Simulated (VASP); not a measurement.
**Zn3Sb2: single point with r2SCAN**

Crystal: Zn3Sb2.

```
Zn Sb
1.0
     4.57302   -0.00077    0.00027
    -2.28718    3.96080    0.00046
     0.00042    0.00108    7.22975
Zn Sb
3 2
Direct
  0.35840 0.70573 0.63931
  0.67474 0.33192 0.38499
  0.99496 0.01211 0.01684
  0.29878 0.66220 0.22384
  0.66494 0.34961 0.76543
```

```
Program             : VASP 6.6.1
Task                : single point
Functional          : r2SCAN
Potentials or basis : VASP PAW PBE potentials, release 64 (Zn, Sb)
Cutoff              : 520 eV
k mesh              : 5 × 5 × 3
Occupations         : fermi-dirac, width 0.0126 eV
Spin                : no spin polarisation
```

The pressure is -5.7 GPa and the largest force is 0.349 eV/Å. The band gap on the k mesh is zero (bands 23 and 24 overlap by 1.00 eV) and the valence electrons inside the program's atomic spheres are Zn 10.64, 10.55 (each value once); Sb 2.39, 2.42.

Forces on the atoms (eV/Å):
```
Zn  -0.126 -0.256 -0.201
Zn  -0.164 -0.038 -0.009
Zn   0.082  0.019  0.149
Sb   0.045  0.038  0.140
Sb   0.163  0.237 -0.078
```

Stress tensor (GPa, compression positive):
```
-7.13  0.23 -0.46
 0.23 -6.80  0.28
-0.46  0.28 -3.25
```

Levels at points of the mesh, in eV from the Fermi level:
| k point | band 21 | band 22 | band 23 | band 24 | band 25 | band 26 |
| --- | --- | --- | --- | --- | --- | --- |
| (0.00, 0.00, 0.00) | -0.01 | 0.11 | 0.21 | 0.32 | 0.60 | 3.19 |

It took 3.7 min on 1 thread of Intel(R) Xeon(R) 6975P-C (Granite Rapids), on a shared host, peak memory 0.34 GiB.

Caveat: the cell stands under tension; the PAW data sets were made with another functional, which shifts forces and pressure a little; spin-orbit coupling is left out, which moves the levels of the heavy elements; tetrahedron occupations give inexact forces and stress in metals.
